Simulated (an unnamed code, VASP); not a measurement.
# One calculation of AlGa2As3, two programs

INCAR

```
SYSTEM = AlGa2As3
PREC = Accurate
ENCUT = 600
EDIFF = 1E-6
ISMEAR = 0
SIGMA = 0.1
LREAL = .FALSE.
LASPH = .TRUE.
NELM = 80
ALGO = Normal
ISIF = 3
LWAVE = .FALSE.
LCHARG = .FALSE.
GGA = PE
IBRION = 2
NSW = 100
EDIFFG = -0.01
```

File KPOINTS:

```
regular mesh
0
G
  12 12 4
  0 0 0
```

File POSCAR:

```
AlGa2As3
1.0
    4.1735441100      0.0000000000      0.0000000000
   -2.0867720500      3.6143952200      0.0000000000
    0.0000000000      0.0000000000      9.5378862400
Al Ga As
1 2 3
Direct
    0.6666666700      0.3333333300      0.0000000000
    0.3333333300      0.6666666700      0.2391230000
    0.3333333300      0.6666666700      0.7608770000
    0.6666666700      0.3333333300      0.5000000000
    0.0000000000      0.0000000000      0.0000000000
    0.0000000000      0.0000000000      0.5000000000
```

Input for the unnamed code:

```yaml
crystal:
  lattice:
    - [4.17354411, 0.0, 0.0]
    - [-2.08677205, 3.61439522, 0.0]
    - [0.0, 0.0, 9.53788624]
  atoms:
    - { symbol: Al, position: [0.66666667, 0.33333333, 0.0] }
    - { symbol: Ga, position: [0.33333333, 0.66666667, 0.239123] }
    - { symbol: Ga, position: [0.33333333, 0.66666667, 0.760877] }
    - { symbol: As, position: [0.66666667, 0.33333333, 0.5] }
    - { symbol: As, position: [0.0, 0.0, 0.0] }
    - { symbol: As, position: [0.0, 0.0, 0.5] }
basis:
  ecutwfc: 420
kpoints:
  mp_grid: { grid: [12, 12, 4] }
hamiltonian:
  xc: pbe
scf:
  occupations: { method: gaussian, width: 0.1 }
output:
  forces: true
  stress: true
  eigenvalues: true
  write_density: true
  write_potential: true
  elf: true
  volumetric_format: npy
relax:
  adjacent_minimum: "off"
  f_tol: 0.01
  max_steps: 80
  cell: { stress_tol: 0.05 }
```

Change from the starting cell: species swapped into the Sr2Si3Ni type (P-6m2, No. 187).

Alike in both runs: task relaxation of cell and atoms; functional PBE; k mesh 12 × 12 × 4; occupations gaussian, width 0.1 eV; no spin polarisation.

```csv
,VASP,unnamed code
version,VASP 6.6.1,unnamed code
potentials or method,"VASP PAW PBE potentials, release 64 (Al, Ga_d, As)","scalar-relativistic, plane waves, PAW"
plane-wave cutoff (eV),600,420
valence electrons in the cell,44,74
```

VASP gave:

* gap on the k mesh at the Fermi level, each at its own relaxed structure (eV): none
* relaxed volume (Å³/atom): 19.14
* relaxed length of the cell vector where the two differ most in proportion (Å): 5.679

Task: Estimate the unnamed code's values.

Result: gap on the k mesh at the Fermi level, each at its own relaxed structure (eV): none; relaxed volume (Å³/atom): 21.65; relaxed length of the cell vector where the two differ most in proportion (Å): 7.588.

A gap of «none» marks a metal or a gap that the smearing closes. One of these differences is far larger than is usual between the two programs; its cause wasn't traced. VASP's potentials hold 44 valence electrons a cell and the unnamed code's 74, so a difference there can come from the potentials and not from the codes.

Noted on VASP's run: the volume moved by over 15 %; too few bands were computed for a metal, which touches its energy and stress.

Time and hardware:

- unnamed code: 13 min of wall time on 1 thread of an AMD EPYC (Zen 3), started by `dft run input.yaml --threads 1 --pin off --max-ram 2560MiB --backend cpu --events-out ev --progress --plain --runs-dir out`.

Each run was timed once on a host shared with other jobs, which can slow it. The unnamed code's time covers its whole relaxation, of 10 steps. The unnamed code was a development build.
